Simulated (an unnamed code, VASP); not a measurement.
## Two plane-wave programs on GePd2

Contents of INCAR:

```
SYSTEM = GePd2
PREC = Accurate
ENCUT = 500
EDIFF = 1E-6
ISMEAR = -4
SIGMA = 0.1
LREAL = .FALSE.
LASPH = .TRUE.
NELM = 120
ALGO = Normal
ISIF = 2
LWAVE = .FALSE.
LCHARG = .TRUE.
GGA = PE
LELF = .TRUE.
LVHAR = .TRUE.
NBANDS = 24
GGA_COMPAT = .FALSE.
```

File KPOINTS:

```
Automatic mesh
0
G
  14 14 14
  0 0 0
```

The input POSCAR:

```
GePd2
1.0
    0.0000000000      2.9374112055      2.9374112055
    2.9374112055      0.0000000000      2.9374112055
    2.9374112055      2.9374112055      0.0000000000
Ge Pd
1 2
Direct
    0.0000000000      0.0000000000      0.0000000000
    0.2500000000      0.2500000000      0.2500000000
    0.7500000000      0.7500000000      0.7500000000
```

Input for the unnamed code:

```yaml
crystal:
  lattice:
    - [0.0, 2.9374112055, 2.9374112055]
    - [2.9374112055, 0.0, 2.9374112055]
    - [2.9374112055, 2.9374112055, 0.0]
  atoms:
    - { symbol: Ge, position: [0.0, 0.0, 0.0] }
    - { symbol: Pd, position: [0.25, 0.25, 0.25] }
    - { symbol: Pd, position: [0.75, 0.75, 0.75] }
basis:
  ecutwfc: 420
kpoints:
  mp_grid: { grid: [14, 14, 14] }
hamiltonian:
  xc: pbe
scf:
  occupations: { method: tetrahedron_uncorrected }
output:
  forces: true
  eigenvalues: true
  stress: true
```

Alike in both runs: task single point; functional PBE; k mesh 14 × 14 × 14; no spin polarisation.

```csv
,VASP,unnamed code
version,VASP 6.6.1,unnamed code
potentials or method,"VASP PAW PBE potentials, release 64 (Ge_d, Pd)","scalar-relativistic, plane waves, PAW"
plane-wave cutoff (eV),500,420
occupations,tetrahedron,tetrahedron-uncorrected
valence electrons in the cell,34,50
```

```tsv
	VASP	unnamed code	unnamed code less VASP
gap on the k mesh at the Fermi level (eV)	none	none	-
pressure (GPa)	0.2	0.0	-0.13
```

A gap of «none» marks a metal or a gap that the smearing closes. VASP's potentials hold 34 valence electrons a cell and the unnamed code's 50, so a difference there can come from the potentials and not from the codes. The unnamed code's warnings: band table not solved further.

How long it took:

|  | unnamed code | VASP |
| --- | --- | --- |
| wall time | 16 s | not given |
| run on | 1 thread | 1 core |
| processor | Intel Xeon at 2.5 GHz (Skylake/Cascade Lake) | Intel Xeon 8481C |
| launch command | `dft run input.yaml --threads 1 --pin off --max-ram 2560MiB --backend cpu --events-out ev --progress --plain --runs-dir out` | `mpirun -np 1 vasp_std > vasp.out` |

Each time is that of a single run on a shared host, so it is rough. A run may also have computed things that aren't shown. The unnamed code was a development build. These times show the scale of the cost.
